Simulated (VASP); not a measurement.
Here is a VASP 6.6.1 calculation.

Contents of INCAR:

```
SYSTEM = Ir3C
PREC = Accurate
ENCUT = 520
EDIFF = 1E-6
ISMEAR = 0
SIGMA = 0.1
LREAL = .False.
LASPH = .True.
NELM = 100
ALGO = Normal
ISIF = 2
LWAVE = .False.
LCHARG = .False.
LDIPOL = .True.
IDIPOL = 3
DIPOL = 0.5 0.5 0.351
GGA = PE
NBANDS = 24
```

Contents of KPOINTS:

```
Automatic mesh
0
Gamma
  10 10 1
  0 0 0
```

File POSCAR:

```
Ir3C
1.0
    2.7367600872      0.0000000000      0.0000000000
    0.0000000000      2.7367600872      0.0000000000
    0.0000000000      0.0000000000     19.1883373414
Ir C
3 1
Direct
    0.5000000000      0.5000000000      0.2084599582
    0.0000000000      0.0000000000      0.3045662606
    0.5000000000      0.5000000000      0.4006776202
    0.5000000000      0.6666666667      0.4891125008
```

Potentials or basis: VASP PAW PBE potentials, release 64 (Ir, C).

The run is started by

```console
$ cat potpaw_PBE.64/Ir/POTCAR potpaw_PBE.64/C/POTCAR > POTCAR
$ mpirun -np 1 vasp_std > vasp.out
```

Problem. What does it give for the largest force?

Solution. 1.879 eV/Å.

Problem. Predict the band gap on the k mesh.

Solution. Zero (an odd number of electrons rules out a gap without spin polarisation).

Forces in eV/Å, atoms in the order of the input:
```
Ir   0.000 -0.240 -0.101
Ir   0.000 -0.141 -1.874
Ir   0.000  0.217  1.373
C    0.000  0.164  0.602
```

Caveat: spin-orbit coupling is left out, which moves the levels of the heavy elements.

Time and hardware: the PBE single point behind this (4 atoms in its input) took 6.1 min (wall time) on one MPI rank of Intel Xeon 8259CL. The host was shared with other jobs.
